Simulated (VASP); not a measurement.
Set up this calculation in VASP 6.6.1, as the native input.

```yaml
Task: single point
Functional: LDA
Potentials_or_basis: VASP PAW LDA potentials, release 64 (Ni)
Cutoff: 520 eV
k_mesh: 14 × 14 × 5
Occupations: fermi-dirac, width 0.1 eV
Spin: collinear spin, ferromagnetic start
Starting_moments: "[1.5, 1.5, 1.5] μB"
Dipole_correction: no
Further_INCAR_settings: ALGO = Normal; EDIFF = 1e-06; NBANDS = 26
```

The structure of Ni lies in POSCAR:

```
Ni
1.0
    0.0000000000      1.7619350000      1.7619350000
   -1.7619350000      1.7619350000      0.0000000000
   -3.5238700000     -3.5238700000      3.5238700000
Ni
3
Direct
    0.0000000000      0.0000000000      0.0000000000
    0.3333333333      0.3333333333      0.3333333333
    0.6666666667      0.6666666667      0.6666666667
```

One way to write it, as run:

INCAR

```
PREC = Accurate
ENCUT = 520
EDIFF = 1E-6
ISMEAR = -1
SIGMA = 0.1
LREAL = F
LASPH = T
NELM = 150
ALGO = Normal
ISIF = 2
LWAVE = F
LCHARG = T
ISPIN = 2
MAGMOM = 1.5 1.5 1.5
LORBIT = 11
LMAXMIX = 4
LELF = T
LVHAR = T
NBANDS = 26
```

KPOINTS

```
Automatic mesh
0
Gamma
  14 14 5
```

Potentials or basis: VASP PAW LDA potentials, release 64 (Ni).

Launch:

```console
$ cat potpaw_LDA.64/Ni/POTCAR > POTCAR
$ mpirun -np 1 vasp_std > vasp.out
```

It gave:

| Property | Result |
| --- | --- |
| Pressure | -17.5 GPa |
| Net moment | 1.68 μB per cell |
| Site moments | Ni +0.57 μB |
| Valence electrons inside the program's atomic spheres | Ni 9.31 |

Caveat: the cell stands under tension.

Wall time 3 min on 1 thread of Intel Xeon 8481C (shared host), peak memory 0.23 GiB.
